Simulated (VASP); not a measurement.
# GaAs in VASP: single point with LDA

Aim: the single point of GaAs with LDA.

Everything below comes from runs of VASP 6.6.1. Logs are shortened: lines on timing, memory, paths and dates and some standing lists are left out, and cuts for length are marked.

### 1 The cell of the first run

The typed cell holds 6 atoms: a = 3.997 Å, b = 3.997 Å, c = 9.792 Å, α = 90.00°, β = 90.00°, γ = 120.00°.

### 2 Single point, LDA

INCAR

```
SYSTEM = GaAs
  PREC = Accurate
  ENCUT = 520
  EDIFF = 1E-7
  ISMEAR = 0
  SIGMA = 0.01
  LREAL = .False.
  LASPH = .True.
  NELM = 100
  ALGO = Normal
  ISIF = 2
  LWAVE = .False.
  LCHARG = .False.
  GGA = CA
  NBANDS = 36
```

KPOINTS

```
Automatic mesh
0
Gamma
  8 8 4
  0 0 0
```

POSCAR

```
GaAs
1.0
    3.9974867661      0.0000000000      0.0000000000
   -1.9987433830      3.4619250907      0.0000000000
    0.0000000000      0.0000000000      9.7918028304
Ga As
3 3
Direct
    0.0000000000      0.0000000000     -0.0000102434
    0.3333333333      0.6666666667      0.3333230899
    0.6666666667      0.3333333333      0.6666564232
    0.0000000000      0.0000000000      0.2500102434
    0.3333333333      0.6666666667      0.5833435768
    0.6666666667      0.3333333333      0.9166769101
```

Potentials or basis: VASP PAW LDA potentials, release 64 (Ga_d, As).

Started as:

```bash
cat potpaw_LDA.64/Ga_d/POTCAR potpaw_LDA.64/As/POTCAR > POTCAR
mpirun -np 1 vasp_std > vasp.out
```

OUTCAR:

```text
SYSTEM = GaAs
   PREC = Accurate
   ENCUT = 520
   EDIFF = 1E-7
   ISMEAR = 0
   LREAL = .False.
   LASPH = .True.
   NELM = 100
   ISIF = 2
   GGA = CA

 ion  position               nearest neighbor table
   1  0.000  0.000  1.000-   6 2.45   6 2.45   6 2.45   4 2.45
   2  0.333  0.667  0.333-   4 2.45   4 2.45   4 2.45   5 2.45
   3  0.667  0.333  0.667-   5 2.45   5 2.45   5 2.45   6 2.45
   4  0.000  0.000  0.250-   2 2.45   2 2.45   2 2.45   1 2.45
   5  0.333  0.667  0.583-   3 2.45   3 2.45   3 2.45   2 2.45
   6  0.667  0.333  0.917-   1 2.45   1 2.45   1 2.45   3 2.45

  LATTYP: Found a hexagonal cell.
 ALAT       =     3.9974867661
 C/A-ratio  =     2.4494897428

  Lattice vectors:

 A1 = (   3.9974867661,   0.0000000000,   0.0000000000)
 A2 = (  -1.9987433830,   3.4619250907,   0.0000000000)
 A3 = (   0.0000000000,   0.0000000000,   9.7918028304)

Analysis of symmetry for initial positions (statically):
=====================================================================
 Subroutine PRICEL returns following result:

  LATTYP: Found a face centered cubic cell.
 ALAT       =     5.6532999994

  Lattice vectors:

 A1 = (   1.9987433828,  -1.1539750301,   3.2639342765)
 A2 = (  -0.0000000002,   2.3079500606,   3.2639342765)
 A3 = (  -1.9987433827,  -1.1539750305,   3.2639342775)

   3 primitive cells build up your supercell.

 Routine SETGRP: Setting up the symmetry group for a
 hexagonal supercell.

 Subroutine GETGRP returns: Found  6 space group operations
 (whereof  6 operations were pure point group operations)
 out of a pool of 24 trial point group operations.

The static configuration has the point symmetry C_3v.

Analysis of symmetry for dynamics (positions and initial velocities):
=====================================================================
 Subroutine PRICEL returns following result:

  LATTYP: Found a face centered cubic cell.
 ALAT       =     5.6532999994

  Lattice vectors:

 A1 = (   1.9987433828,  -1.1539750301,   3.2639342765)
 A2 = (  -0.0000000002,   2.3079500606,   3.2639342765)
 A3 = (  -1.9987433827,  -1.1539750305,   3.2639342775)

   3 primitive cells build up your supercell.

 Routine SETGRP: Setting up the symmetry group for a
 hexagonal supercell.

 Subroutine GETGRP returns: Found  6 space group operations
 (whereof  6 operations were pure point group operations)
 out of a pool of 24 trial point group operations.

The dynamic configuration has the point symmetry C_3v.

 Subroutine INISYM returns: Found  6 space group operations
 (whereof  6 operations are pure point group operations),
 and found     3 'primitive' translations

----------------------------------------------------------------------------------------

                                     Primitive cell

  volume of cell :      45.1696

  direct lattice vectors                    reciprocal lattice vectors
     1.998743383 -1.153975030  3.263934276     0.250157176 -0.144428313  0.102126239
    -0.000000000  2.307950061  3.263934276     0.000000000  0.288856626  0.102126239
    -1.998743383 -1.153975030  3.263934277    -0.250157176 -0.144428313  0.102126239

  length of vectors
     3.997486766  3.997486766  3.997486766     0.306378718  0.306378718  0.306378718

  position of ions in fractional coordinates (direct lattice)
     0.999989757  0.999989757  0.999989757
     0.250010243  0.250010243  0.250010243

  ion indices of the primitive-cell ions
   primitive index   ion index
                 1           1
                 2           4

----------------------------------------------------------------------------------------

 KPOINTS: Automatic mesh

Automatic generation of k-mesh.
 Grid dimensions read from file:
 generate k-points for:    8    8    4

 Generating k-lattice:

  Cartesian coordinates                     Fractional coordinates (reciprocal lattice)
     0.031269647  0.018053539  0.000000000     0.125000000  0.000000000  0.000000000
     0.000000000  0.036107078  0.000000000     0.000000000  0.125000000  0.000000000
     0.000000000  0.000000000  0.025531560     0.000000000  0.000000000  0.250000000

  Length of vectors
     0.036107078  0.036107078  0.025531560

  Shift w.r.t. Gamma in fractional coordinates (k-lattice)
     0.000000000  0.000000000  0.000000000

 Subroutine IBZKPT returns following result:
 ===========================================

 Found     35 irreducible k-points:

 Following reciprocal coordinates:
            Coordinates               Weight
  0.000000  0.000000  0.000000      1.000000
  0.125000  0.000000  0.000000      6.000000
  0.250000  0.000000  0.000000      6.000000
  0.375000  0.000000  0.000000      6.000000
  0.500000  0.000000  0.000000      3.000000
  0.125000  0.125000  0.000000      6.000000
[... 16 lines left out ...]
 -0.125000  0.500000  0.250000     12.000000
  0.250000  0.250000  0.250000     12.000000
 [... further k-points ...]
   k-points           NKPTS =     35   k-points in BZ     NKDIM =     35   number of bands    NBANDS=     36
   number of dos      NEDOS =    301   number of ions     NIONS =      6
   total plane-waves  NPLWV =  72000
   dimension x,y,z NGX =    30 NGY =   30 NGZ =   80
   dimension x,y,z NGXF=    60 NGYF=   60 NGZF=  160
   ions per type =               3   3
   NGX,Y,Z   is equivalent  to a cutoff of  12.48, 12.48, 13.58 a.u.
   NGXF,Y,Z  is equivalent  to a cutoff of  24.95, 24.95, 27.16 a.u.
 SYSTEM =  GaAs
   PREC   = accura    normal or accurate (medium, high low for compatibility)
   ISTART =      0    job   : 0-new  1-cont  2-samecut
   ICHARG =      2    charge: 1-file 2-atom 10-const
   ISPIN  =      1    spin polarized calculation?
   LNONCOLLINEAR =      F non collinear calculations
   LSORBIT =      F    spin-orbit coupling
   LASPH  =      T    aspherical Exc in radial PAW
   ENCUT  =  520.0 eV  38.22 Ry    6.18 a.u.   7.43  7.43 18.21*2*pi/ulx,y,z
   NELM   =    100;   NELMIN=  2; NELMDL= -5     # of ELM steps
   EDIFF  = 0.1E-06   stopping-criterion for ELM
   LREAL  =      F    real-space projection
   EDIFFG = 0.1E-05   stopping-criterion for IOM
   NSW    =      0    number of steps for IOM
   IBRION =     -1    ionic relax: 0-MD 1-quasi-New 2-CG
   NFREE  =      0    steps in history (QN), initial steepest desc. (CG)
   ISIF   =      2    stress and relaxation
   ISYM   =      2    0-nonsym 1-usesym 2-fastsym
   POTIM  = 0.5000    time-step for ionic-motion
   TEBEG  =    0.0;   TEEND  =   0.0 temperature during run
   PSTRESS=    0.0 pullay stress
   NELECT =      54.0000    total number of electrons
   NUPDOWN=      -1.0000    fix difference up-down
   EMIN   =  10.00;   EMAX   =-10.00  energy-range for DOS
   EFERMI =   0.00;   METHOD = LEGACY
   ISMEAR =     0;   SIGMA  =   0.01  broadening in eV -4-tet -1-fermi 0-gaus
   EFERMI_NEDOS =   21; number of points for ismear=-14 and -15
   IALGO  =     38    algorithm
   IMIX   =      4    mixing-type and parameters
     AMIX     =   0.40;   BMIX     =  1.00
     AMIX_MAG =   1.60;   BMIX_MAG =  1.00
  volume/ion in A,a.u.               =      22.58       152.41
  Fermi-wavevector in a.u.,A,eV,Ry     =   1.204713  2.276578 19.746593  1.451334
  Thomas-Fermi vector in A             =   2.340430
   LORBIT       =      0    0 simple, 1 ext, 2 COOP (PROOUT), +10 PAW based schemes
   GGA     = CA    functional components
   LHFCALC =     F    Hartree Fock is set to
   AEXX    =    0.0000 exact exchange contribution
   IVDW    =     0    specifies the selected vdW correction
   LEPSILON=     F    determine dielectric tensor
   LRPA    =     F    only Hartree local field effects (RPA)
 non-spin polarized calculation
 Gauss-broadening in eV      SIGMA  =   0.01
  energy-cutoff  :      520.00
  volume of cell :      135.51
 maximum number of plane-waves:      3679
 NGX is ok and might be reduce to    30
   NGX = 15   NGY = 15   NGZ = 37

 number of electron      53.9999975 magnetization

 Free energy of the ion-electron system (eV)
  ---------------------------------------------------
  ext. energy  EPLUGINS =         0.00000000
  ---------------------------------------------------
  free energy    TOTEN  =       -28.90398419 eV

  energy without entropy =      -28.90398419  energy(sigma->0) =      -28.90398419

 E-fermi :   3.8507     XC(G=0):  -9.9132

 val. band max:        3.8030460959   @ k =   0.0000   0.0000   0.0000
 cond. band min:       4.1364516426   @ k =   0.0000   0.0000   0.0000
 fundamental gap:      0.3334055467
 Fermi energy:         3.8506629536

 k-point     1 :       0.0000    0.0000    0.0000
  band No.  band energies     occupation
      1     -11.1855      2.00000
      2     -11.1855      2.00000
      3     -11.1260      2.00000
      4     -11.1256      2.00000
      5     -11.1256      2.00000
      6     -11.1100      2.00000
[... 28 lines left out ...]
     35       8.4434      0.00000
     36       8.4434      0.00000

 k-point     2 :       0.1250    0.0000    0.0000
  band No.  band energies     occupation
      1     -11.1919      2.00000
      2     -11.1899      2.00000
      3     -11.1377      2.00000
      4     -11.1227      2.00000
      5     -11.1218      2.00000
      6     -11.1075      2.00000
[... 28 lines left out ...]
     35       8.4578      0.00000
     36       8.6198      0.00000

 k-point     3 :       0.2500    0.0000    0.0000
  band No.  band energies     occupation
      1     -11.2094      2.00000
      2     -11.1995      2.00000
      3     -11.1652      2.00000
      4     -11.1151      2.00000
      5     -11.1129      2.00000
      6     -11.1030      2.00000
[... 28 lines left out ...]
     35       9.3193      0.00000
     36       9.4030      0.00000
[... 742 lines left out ...]
 k-point    23 :      -0.1250    0.5000    0.2500
  band No.  band energies     occupation
      1     -11.2250      2.00000
      2     -11.2163      2.00000
      3     -11.2008      2.00000
      4     -11.1049      2.00000
      5     -11.1040      2.00000
      6     -11.0976      2.00000
[... 28 lines left out ...]
     35       9.5773      0.00000
     36      11.4185      0.00000

 k-point    24 :       0.2500    0.2500    0.2500
  band No.  band energies     occupation
      1     -11.2204      2.00000
      2     -11.2140      2.00000
      3     -11.2018      2.00000
      4     -11.1031      2.00000
      5     -11.0982      2.00000
      6     -11.0961      2.00000
[... 28 lines left out ...]
     35       9.4230      0.00000
     36       9.9227      0.00000

 [... further k-points ...]
[... 5 lines left out ...]
  --------------------------------------------------------------------------------------
  -------------------------------------------------------------------------------------
  Total       -1.3353838     -1.3353838     -1.3724039     -0.0000000      0.0000000      0.0000000
  in kB      -15.7888074    -15.7888074    -16.2265120     -0.0000000      0.0000000      0.0000000
  external PRESSURE =     -15.9347089 kB  Pullay stress =       0.0000000 kB

 VOLUME and BASIS-vectors are now :
 -----------------------------------------------------------------------------
  energy-cutoff  :      520.00
  volume of cell :      135.51
      direct lattice vectors                 reciprocal lattice vectors
     3.997486766  0.000000000  0.000000000     0.250157176  0.144428313  0.000000000
    -1.998743383  3.461925091  0.000000000     0.000000000  0.288856626  0.000000000
     0.000000000  0.000000000  9.791802830     0.000000000  0.000000000  0.102126239

 POSITION                                       TOTAL-FORCE (eV/Angst)
 -----------------------------------------------------------------------------------
      0.00000      0.00000      9.79170        -0.000000      0.000000     -0.000434
     -0.00000      2.30795      3.26383         0.000000     -0.000000     -0.000434
      1.99874      1.15398      6.52777         0.000000     -0.000000     -0.000434
      0.00000      0.00000      2.44805         0.000000      0.000000      0.000434
     -0.00000      2.30795      5.71199        -0.000000     -0.000000      0.000434
      1.99874      1.15398      8.97592         0.000000      0.000000      0.000434
 -----------------------------------------------------------------------------------
    total drift:                                0.000000     -0.000000     -0.000010

  FREE ENERGIE OF THE ION-ELECTRON SYSTEM (eV)
  ---------------------------------------------------
  free  energy   TOTEN  =       -28.9039841930 eV

  energy  without entropy=      -28.9039841930  energy(sigma->0) =      -28.90398419
```

Run time: 2.9 min. Hardware: 1 thread of Intel Xeon Platinum 8488C (Sapphire Rapids), shared host; peak memory 0.29 GiB.

What came out:

```yaml
Free_energy: -28.9040 eV
Pressure: -1.6 GPa
Band_gap_on_the_k_mesh: 0.33 eV
```
